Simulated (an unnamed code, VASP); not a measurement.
Ta in VASP and in the unnamed code

```
CELL_PARAMETERS angstrom
3.28130 0.00000 0.00000
0.00000 3.28130 0.00000
0.00000 0.00000 22.56260
ATOMIC_POSITIONS crystal
Ta 0.00000 0.00000 0.36296
Ta 0.50000 0.50000 0.42619
Ta 0.00000 0.00000 0.50000
Ta 0.50000 0.50000 0.57381
Ta 0.00000 0.00000 0.63704
```

Alike in both runs: functional PBEsol; k mesh 12 × 12 × 1; occupations fermi-dirac, width 0.08 eV; no spin polarisation.

The unnamed code relaxed the structure, and its values are those at the end. VASP's run is a single point on that final structure, the one shown.

```csv
,VASP,unnamed code
version,VASP 6.6.1,unnamed code
potentials or method,"VASP PAW PBE potentials, release 64 (Ta_pv)","PAW with the unnamed code's default frozen-core files, scalar-relativistic"
plane-wave cutoff (eV),520,420
valence electrons in the cell,55,65
```

|  | VASP | unnamed code | unnamed code less VASP |
| --- | --- | --- | --- |
| rms of the force components (eV/Å) | 0.003 | 0.003 | -0.0007 |

VASP's potentials were made for PBE, not for PBEsol. The functional is the same, so the differences come from potentials, cutoffs and numerics. VASP's potentials hold 55 valence electrons a cell and the unnamed code's 65, so a difference there can come from the potentials and not from the codes. The unnamed code's warnings: stress scf threshold loose.

Spin-orbit coupling is off throughout.

Cost of the runs:

- unnamed code: 77 s of wall time on 2 threads of an Arm Neoverse V1, started by `dft run input.yaml --threads 2 --pin off --max-ram 4096MiB --backend cpu --events-out ev --progress --plain --runs-dir out`.

Each run was timed once on a shared host, so it is rough. The unnamed code's time covers its whole relaxation, of 6 steps. The unnamed code was a development build.
